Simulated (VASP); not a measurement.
Set up this calculation in VASP 6.6.1, as the native input.

```yaml
Task: single point
Functional: LDA
Potentials_or_basis: VASP PAW LDA potentials, release 64 (Cd, Se)
Cutoff: 500 eV
k_mesh: 12 × 12 × 12
Occupations: fermi-dirac, width 0.05 eV
Spin: no spin polarisation
Dipole_correction: no
Further_INCAR_settings: ALGO = Normal; EDIFF = 1e-06; NBANDS = 16
```

The structure of CdSe (zincblende type) lies in POSCAR:

```
CdSe
1.0
    0.0000000000      2.5339933858      2.5339933858
    2.5339933858      0.0000000000      2.5339933858
    2.5339933858      2.5339933858      0.0000000000
Cd Se
1 1
Direct
    0.0000000000      0.0000000000      0.0000000000
    0.2500000000      0.2500000000      0.2500000000
```

These files were run (other wordings do the same):

INCAR

```
PREC = Accurate
ENCUT = 500
EDIFF = 1E-6
ISMEAR = -1
SIGMA = 0.05
LREAL = F
LASPH = T
NELM = 120
ALGO = Normal
ISIF = 2
LWAVE = F
LCHARG = F
NBANDS = 16
GGA_COMPAT = F
```

KPOINTS

```
regular mesh
0
Gamma
  12 12 12
```

Potentials or basis: VASP PAW LDA potentials, release 64 (Cd, Se).

Run with:

```console
$ cat potpaw_LDA.64/Cd/POTCAR potpaw_LDA.64/Se/POTCAR > POTCAR
$ mpirun -np 1 vasp_std > vasp.out
```

Results of the run:

```yaml
Pressure: 101.5 GPa
Band_gap_on_the_k_mesh: 1.22 eV
```

Caveat: the cell stands under pressure.

Wall time 28 s on 1 thread of Intel Xeon 8481C, on a shared host, peak memory 0.17 GiB.
